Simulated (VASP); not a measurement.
# TiS2 (P-3m1) in VASP: further runs

Runs on TiS2. Level: PBE+D3(BJ). Tasks: single point.

Everything below comes from runs of VASP 6.6.1. Logs are shortened: lines on timing, memory, paths and dates and some standing lists are left out, and cuts for length are marked.

### Step 1. The cell of the first run

It takes space group P-3m1 (No. 164, trigonal). Conventional cell: a = 3.359 Å, b = 3.359 Å, c = 17.044 Å, α = 90.00°, β = 90.00°, γ = 120.00°. Within 3.2 Å of Ti (site symmetry -3m) lie 6 S at 2.41 Å. Within 3.2 Å of Ti (site symmetry 3m) lie 6 S at 2.41 Å. Within 3.5 Å of S (site symmetry 3m) lie 3 Ti at 2.41 Å and 12 S at 3.29 to 3.45 Å. S (site symmetry 3m) has 3 Ti at 2.41 Å within 3.2 Å. Within 3.5 Å of S (site symmetry 3m) lie 3 Ti at 2.41 Å and 12 S at 3.29 to 3.45 Å.

### Step 2. Single point, PBE+D3(BJ) (the distance across one plane changed)

Input file INCAR:

```
SYSTEM = TiS2
  ALGO = Normal
  EDIFF = 1E-6
  ENCUT = 500
  GGA = PE
  GGA_COMPAT = .FALSE.
  ISIF = 2
  ISMEAR = 0
  IVDW = 12
  LASPH = .TRUE.
  LCHARG = .FALSE.
  LREAL = .FALSE.
  LWAVE = .FALSE.
  NBANDS = 46
  NELM = 120
  PREC = Accurate
  SIGMA = 0.15
```

Input file KPOINTS:

```
k-points
0
G
  13 13 3
  0 0 0
```

Input file POSCAR:

```
TiS2
1.0
   -3.3590627870      0.0000000000      0.0000000000
   -1.6795313935     -2.9090337065      0.0000000000
    0.0000000000      0.0000000000     17.0442886415
Ti S
3 6
Direct
    0.3333333333      0.3333333333      0.4853323301
    0.3333333333      0.3333333333      0.8089179875
    0.3333333333      0.3333333333      0.1617466726
    0.6666666667      0.6666666667      0.5691662605
    0.6666666667      0.6666666667      0.8927477177
    0.6666666667      0.6666666667      0.2455808411
    0.0000000000      0.0000000000      0.7250838191
    0.0000000000      0.0000000000      0.0779169424
    0.0000000000      0.0000000000      0.4014983996
```

Potentials or basis: VASP PAW PBE potentials, release 64 (Ti_sv, S).

Launch:

```bash
$ cat potpaw_PBE.64/Ti_sv/POTCAR potpaw_PBE.64/S/POTCAR > POTCAR
$ mpirun -np 1 vasp_std > vasp.out
```

OUTCAR:

```text
SYSTEM = TiS2
   EDIFF = 1E-6
   ENCUT = 500
   GGA = PE
   ISIF = 2
   ISMEAR = 0
   IVDW = 12
   LASPH = .TRUE.
   LREAL = .FALSE.
   NELM = 120
   PREC = Accurate
 IVDW          = 12

 ion  position               nearest neighbor table
   1  0.333  0.333  0.485-   4 2.41   4 2.41   4 2.41   9 2.41   9 2.41   9 2.41
   2  0.333  0.333  0.809-   5 2.41   5 2.41   5 2.41   7 2.41   7 2.41   7 2.41
   3  0.333  0.333  0.162-   8 2.41   8 2.41   8 2.41   6 2.41   6 2.41   6 2.41
   4  0.667  0.667  0.569-   1 2.41   1 2.41   1 2.41
   5  0.667  0.667  0.893-   2 2.41   2 2.41   2 2.41
   6  0.667  0.667  0.246-   3 2.41   3 2.41   3 2.41
   7  0.000  0.000  0.725-   2 2.41   2 2.41   2 2.41
   8  0.000  0.000  0.078-   3 2.41   3 2.41   3 2.41
   9  0.000  0.000  0.401-   1 2.41   1 2.41   1 2.41

  LATTYP: Found a hexagonal cell.
 ALAT       =     3.3590627870
 C/A-ratio  =     5.0741202895

  Lattice vectors:

 A1 = (   1.6795313935,   2.9090337065,   0.0000000000)
 A2 = (  -3.3590627870,   0.0000000000,   0.0000000000)
 A3 = (   0.0000000000,   0.0000000000,  17.0442886415)

Analysis of symmetry for initial positions (statically):
=====================================================================
 Subroutine PRICEL returns:
 Original cell was already a primitive cell.

 Routine SETGRP: Setting up the symmetry group for a
 hexagonal supercell.

 Subroutine GETGRP returns: Found 12 space group operations
 (whereof  6 operations were pure point group operations)
 out of a pool of 24 trial point group operations.

The static configuration has the point symmetry C_3v.
 The point group associated with its full space group is D_3d.

Analysis of symmetry for dynamics (positions and initial velocities):
=====================================================================
 Subroutine PRICEL returns:
 Original cell was already a primitive cell.

 Routine SETGRP: Setting up the symmetry group for a
 hexagonal supercell.

 Subroutine GETGRP returns: Found 12 space group operations
 (whereof  6 operations were pure point group operations)
 out of a pool of 24 trial point group operations.

The dynamic configuration has the point symmetry C_3v.
 The point group associated with its full space group is D_3d.

 Subroutine INISYM returns: Found 12 space group operations
 (whereof  6 operations are pure point group operations),
 and found     1 'primitive' translations

----------------------------------------------------------------------------------------

                                     Primitive cell

  volume of cell :     166.5504

  direct lattice vectors                    reciprocal lattice vectors
    -3.359062787  0.000000000  0.000000000    -0.297702086  0.171878380  0.000000000
    -1.679531394 -2.909033706  0.000000000     0.000000000 -0.343756759  0.000000000
     0.000000000  0.000000000 17.044288641     0.000000000  0.000000000  0.058670680

  length of vectors
     3.359062787  3.359062787 17.044288641     0.343756759  0.343756759  0.058670680

  position of ions in fractional coordinates (direct lattice)
     0.333333333  0.333333333  0.485332330
     0.333333333  0.333333333  0.808917988
     0.333333333  0.333333333  0.161746673
     0.666666667  0.666666667  0.569166260
     0.666666667  0.666666667  0.892747718
     0.666666667  0.666666667  0.245580841
     0.000000000  0.000000000  0.725083819
     0.000000000  0.000000000  0.077916942
     0.000000000  0.000000000  0.401498400

  ion indices of the primitive-cell ions
   primitive index   ion index
                 1           1
                 2           2
                 3           3
                 4           4
                 5           5
                 6           6
                 7           7
                 8           8
                 9           9

----------------------------------------------------------------------------------------

 KPOINTS: k-points

Automatic generation of k-mesh.
 Grid dimensions read from file:
 generate k-points for:   13   13    3

 Generating k-lattice:

  Cartesian coordinates                     Fractional coordinates (reciprocal lattice)
    -0.022900160  0.013221414  0.000000000     0.076923077 -0.000000000  0.000000000
     0.000000000 -0.026442828  0.000000000     0.000000000  0.076923077  0.000000000
     0.000000000  0.000000000  0.019556893     0.000000000  0.000000000  0.333333333

  Length of vectors
     0.026442828  0.026442828  0.019556893

  Shift w.r.t. Gamma in fractional coordinates (k-lattice)
     0.000000000  0.000000000  0.000000000

 Subroutine IBZKPT returns following result:
 ===========================================

 Found     56 irreducible k-points:

 Following reciprocal coordinates:
            Coordinates               Weight
  0.000000  0.000000  0.000000      1.000000
  0.076923 -0.000000  0.000000      6.000000
  0.153846 -0.000000  0.000000      6.000000
  0.230769  0.000000  0.000000      6.000000
  0.307692 -0.000000  0.000000      6.000000
  0.384615  0.000000  0.000000      6.000000
[... 16 lines left out ...]
  0.076923 -0.000000  0.333333      6.000000
  0.076923  0.076923  0.333333      6.000000
 [... further k-points ...]
   k-points           NKPTS =     56   k-points in BZ     NKDIM =     56   number of bands    NBANDS=     46
   number of dos      NEDOS =    301   number of ions     NIONS =      9
   total plane-waves  NPLWV =  72576
   dimension x,y,z NGX =    24 NGY =   24 NGZ =  126
   dimension x,y,z NGXF=    48 NGYF=   48 NGZF=  252
   ions per type =               3   6
   NGX,Y,Z   is equivalent  to a cutoff of  11.88, 11.88, 12.29 a.u.
   NGXF,Y,Z  is equivalent  to a cutoff of  23.76, 23.76, 24.58 a.u.
 SYSTEM =  TiS2
   PREC   = accura    normal or accurate (medium, high low for compatibility)
   ISTART =      0    job   : 0-new  1-cont  2-samecut
   ICHARG =      2    charge: 1-file 2-atom 10-const
   ISPIN  =      1    spin polarized calculation?
   LNONCOLLINEAR =      F non collinear calculations
   LSORBIT =      F    spin-orbit coupling
   LASPH  =      T    aspherical Exc in radial PAW
   ENCUT  =  500.0 eV  36.75 Ry    6.06 a.u.   6.12  6.12 31.08*2*pi/ulx,y,z
   NELM   =    120;   NELMIN=  2; NELMDL= -5     # of ELM steps
   EDIFF  = 0.1E-05   stopping-criterion for ELM
   LREAL  =      F    real-space projection
   EDIFFG = 0.1E-04   stopping-criterion for IOM
   NSW    =      0    number of steps for IOM
   IBRION =     -1    ionic relax: 0-MD 1-quasi-New 2-CG
   NFREE  =      0    steps in history (QN), initial steepest desc. (CG)
   ISIF   =      2    stress and relaxation
   ISYM   =      2    0-nonsym 1-usesym 2-fastsym
   POTIM  = 0.5000    time-step for ionic-motion
   TEBEG  =    0.0;   TEEND  =   0.0 temperature during run
   PSTRESS=    0.0 pullay stress
   NELECT =      72.0000    total number of electrons
   NUPDOWN=      -1.0000    fix difference up-down
   EMIN   =  10.00;   EMAX   =-10.00  energy-range for DOS
   EFERMI =   0.00;   METHOD = LEGACY
   ISMEAR =     0;   SIGMA  =   0.15  broadening in eV -4-tet -1-fermi 0-gaus
   EFERMI_NEDOS =   21; number of points for ismear=-14 and -15
   IALGO  =     38    algorithm
   IMIX   =      4    mixing-type and parameters
     AMIX     =   0.40;   BMIX     =  1.00
     AMIX_MAG =   1.60;   BMIX_MAG =  1.00
  volume/ion in A,a.u.               =      18.51       124.88
  Fermi-wavevector in a.u.,A,eV,Ry     =   1.237857  2.339210 20.848064  1.532289
  Thomas-Fermi vector in A             =   2.372406
   LORBIT       =      0    0 simple, 1 ext, 2 COOP (PROOUT), +10 PAW based schemes
   GGA     = PE    functional components
   LHFCALC =     F    Hartree Fock is set to
   AEXX    =    0.0000 exact exchange contribution
   IVDW    =    12    specifies the selected vdW correction
   LEPSILON=     F    determine dielectric tensor
   LRPA    =     F    only Hartree local field effects (RPA)
 non-spin polarized calculation
 Gauss-broadening in eV      SIGMA  =   0.15
  energy-cutoff  :      500.00
  volume of cell :      166.55
 maximum number of plane-waves:      4264
   NGX = 13   NGY = 13   NGZ = 63

 number of electron      72.0000014 magnetization

 Free energy of the ion-electron system (eV)
  ---------------------------------------------------
  ext. energy  EPLUGINS =         0.00000000
  ---------------------------------------------------
  free energy    TOTEN  =       -59.68985345 eV

  energy without entropy =      -59.67562391  energy(sigma->0) =      -59.68273868

 E-fermi :   5.7684     XC(G=0): -10.2518

 val. band max:        5.7584597758   @ k =   0.0000   0.0000   0.3333
 cond. band min:       5.7705961987   @ k =   0.0000   0.0000   0.0000
 fundamental gap:      0.0121364229
 Fermi energy:         5.7683834511

 k-point     1 :       0.0000    0.0000    0.0000
  band No.  band energies     occupation
      1     -51.7522      2.00000
      2     -51.7521      2.00000
      3     -51.7429      2.00000
      4     -27.9865      2.00000
      5     -27.9865      2.00000
      6     -27.9781      2.00000
[... 38 lines left out ...]
     45       7.3185      0.00000
     46       9.3284      0.00000

 k-point     2 :       0.0769   -0.0000    0.0000
  band No.  band energies     occupation
      1     -51.7513      2.00000
      2     -51.7513      2.00000
      3     -51.7421      2.00000
      4     -27.9848      2.00000
      5     -27.9848      2.00000
      6     -27.9764      2.00000
[... 38 lines left out ...]
     45       7.4909      0.00000
     46       9.1630      0.00000

 k-point     3 :       0.1538   -0.0000    0.0000
  band No.  band energies     occupation
      1     -51.7490      2.00000
      2     -51.7490      2.00000
      3     -51.7397      2.00000
      4     -27.9800      2.00000
      5     -27.9800      2.00000
      6     -27.9716      2.00000
[... 1018 lines left out ...]
     45       7.5344      0.00000
     46       9.1484      0.00000

 k-point    24 :       0.0769    0.0769    0.3333
  band No.  band energies     occupation
      1     -51.7513      2.00000
      2     -51.7513      2.00000
      3     -51.7421      2.00000
      4     -27.9848      2.00000
      5     -27.9848      2.00000
      6     -27.9764      2.00000
[... 38 lines left out ...]
     45       7.5377      0.00000
     46       9.1847      0.00000

 [... further k-points ...]

------------------------ aborting loop because EDIFF is reached ----------------------------------------

 Edisp (eV)   -3.58523

 E8    (eV) :    -1.4531

  FORCE on cell =-STRESS in cart. coord.  units (eV):
  Direction    XX          YY          ZZ          XY          YZ          ZX
  --------------------------------------------------------------------------------------
  -------------------------------------------------------------------------------------
  Total      -0.05917    -0.05917    -0.40313     0.00000     0.00000     0.00000
  in kB      -0.56919    -0.56919    -3.87803     0.00000     0.00000     0.00000
  external pressure =       -1.67 kB  Pullay stress =        0.00 kB

 VOLUME and BASIS-vectors are now :
 -----------------------------------------------------------------------------
  energy-cutoff  :      500.00
  volume of cell :      166.55
      direct lattice vectors                 reciprocal lattice vectors
    -3.359062787  0.000000000  0.000000000    -0.297702086  0.171878380  0.000000000
    -1.679531394 -2.909033706  0.000000000     0.000000000 -0.343756759  0.000000000
     0.000000000  0.000000000 17.044288641     0.000000000  0.000000000  0.058670680

 POSITION                                       TOTAL-FORCE (eV/Angst)
 -----------------------------------------------------------------------------------
     -1.67953     -0.96968      8.27214        -0.000000     -0.000000     -0.000000
     -1.67953     -0.96968     13.78743        -0.000000      0.000000      0.011594
     -1.67953     -0.96968      2.75686         0.000000     -0.000000     -0.011594
     -3.35906     -1.93936      9.70103         0.000000      0.000000     -0.007339
     -3.35906     -1.93936     15.21625         0.000000      0.000000      0.158247
     -3.35906     -1.93936      4.18575        -0.000000      0.000000     -0.003937
      0.00000      0.00000     12.35854        -0.000000     -0.000000      0.003937
      0.00000      0.00000      1.32804        -0.000000     -0.000000     -0.158247
      0.00000      0.00000      6.84325        -0.000000      0.000000      0.007339
 -----------------------------------------------------------------------------------
    total drift:                               -0.000001     -0.000000     -0.000020

  FREE ENERGIE OF THE ION-ELECTRON SYSTEM (eV)
  ---------------------------------------------------
  free  energy   TOTEN  =       -63.2750808293 eV

  energy  without entropy=      -63.2608512894  energy(sigma->0) =      -63.26796606
```

Run time: 8.8 min. Hardware: 1 thread of Oxide Virtual Turin-like, shared host; peak memory 0.41 GiB.

What came out:

| Quantity | Value |
| --- | --- |
| Free energy | -63.2751 eV |
| Pressure | -0.2 GPa |
| Largest force | 0.158 eV/Å |
| Band gap on the k mesh | zero (bands 36 and 37 overlap by 0.27 eV) |
| Dispersion energy per atom | -0.398 eV |

Forces in eV/Å, atoms in the order of the input:
```
Ti   0.000  0.000  0.000
Ti   0.000  0.000  0.012
Ti   0.000  0.000 -0.012
S    0.000  0.000 -0.007
S    0.000  0.000  0.158
S    0.000  0.000 -0.004
S    0.000  0.000  0.004
S    0.000  0.000 -0.158
S    0.000  0.000  0.007
```

Stress tensor (GPa, compression positive):
```
-0.06  0.00  0.00
 0.00 -0.06  0.00
 0.00  0.00 -0.39
```

Levels at points of the mesh, in eV from the Fermi level:
| k point | band 33 | band 34 | band 35 | band 36 | band 37 | band 38 | band 39 | band 40 |
| --- | --- | --- | --- | --- | --- | --- | --- | --- |
| (0.00, 0.00, 0.00) | 0.09 | 0.09 | 0.20 | 0.20 | 0.56 | 0.56 | 0.57 | 0.57 |

Caveat: the cell differs from its parent crystal (the distance across one plane changed).

[end of part 1 of 2]
